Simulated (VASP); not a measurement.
BN: relaxation of cell and atoms with PBEsol

BN:

```xyz
2
Lattice="2.2670 0.0000 0.0000 0.0000 2.2670 0.0000 0.0000 0.0000 3.6269" Properties=species:S:1:pos:R:3 pbc="T T T"
B     1.1335    1.1335    0.0000
N     0.0000    0.0000    0.0000
```

```json
{
  "Program": "VASP 6.6.1",
  "Task": "relaxation of cell and atoms",
  "Functional": "PBEsol",
  "Potentials or basis": "VASP PAW PBE potentials, release 64 (B, N)",
  "Cutoff": "600 eV",
  "k mesh": "24 × 24 × 16",
  "Occupations": "gaussian, width 0.1 eV",
  "Spin": "no spin polarisation",
  "Dipole correction": "no",
  "Further INCAR settings": "ALGO = Normal; EDIFF = 1e-07; IBRION = 2; EDIFFG = -0.01; NSW = 100; ISIF = 3"
}
```

- Relaxed volume: 9.34 Å³/atom
- Relaxed cell: a = 2.269 Å, b = 2.269 Å, c = 3.626 Å, α = 90.00°, β = 90.00°, γ = 90.00°
- Space group after relaxing (to 0.1 Å): P4/mmm (No. 123)
- Energy gained by relaxing: 0.0 meV/atom
- Ionic steps: 3
- Pressure after relaxing: 0.0 GPa
- Band gap on the k mesh: zero (bands 4 and 5 overlap by 0.77 eV)

Stress tensor (GPa, compression positive):
```
-0.01  0.00  0.00
 0.00 -0.01  0.00
 0.00  0.00 -0.13
```

Final structure:
```
B N
1.0
     2.26917    0.00000    0.00000
     0.00000    2.26917    0.00000
     0.00000    0.00000    3.62626
B N
1 1
Direct
  0.50000 0.50000 0.00000
  0.00000 0.00000 0.00000
```

Levels at points of the mesh, in eV from the Fermi level:
| k point | band 1 | band 2 | band 3 | band 4 | band 5 | band 6 | band 7 | band 8 |
| --- | --- | --- | --- | --- | --- | --- | --- | --- |
| (0.00, 0.00, 0.00) | -20.45 | -6.91 | -3.31 | -3.31 | 2.02 | 9.03 | 9.77 | 13.75 |
| (0.50, 0.00, 0.00) | -17.18 | -12.15 | -2.32 | 0.41 | 1.25 | 7.21 | 7.83 | 9.66 |
| (0.50, 0.50, 0.00) | -12.32 | -10.64 | -10.64 | -0.50 | -0.22 | 4.67 | 14.37 | 14.37 |
| (0.00, 0.00, 0.50) | -20.30 | -8.37 | -3.29 | -3.29 | 6.65 | 7.80 | 11.22 | 14.02 |
| (0.50, 0.00, 0.50) | -17.09 | -12.00 | -3.19 | -0.51 | 0.42 | 7.25 | 10.89 | 12.15 |
| (0.50, 0.50, 0.50) | -12.26 | -10.58 | -10.58 | -0.67 | -0.05 | 3.54 | 10.74 | 10.74 |

Wall time 4.5 min on 1 thread of Oxide Virtual Turin-like Processor, with other jobs on the host, peak memory 0.23 GiB.

Caveat: semilocal functionals underestimate gaps, and a narrow one can read as zero; the PAW data sets were made with another functional, which shifts forces and pressure a little; this functional lacks dispersion, which binds layers or chains, so the pressure and a relaxed spacing across them are unreliable.
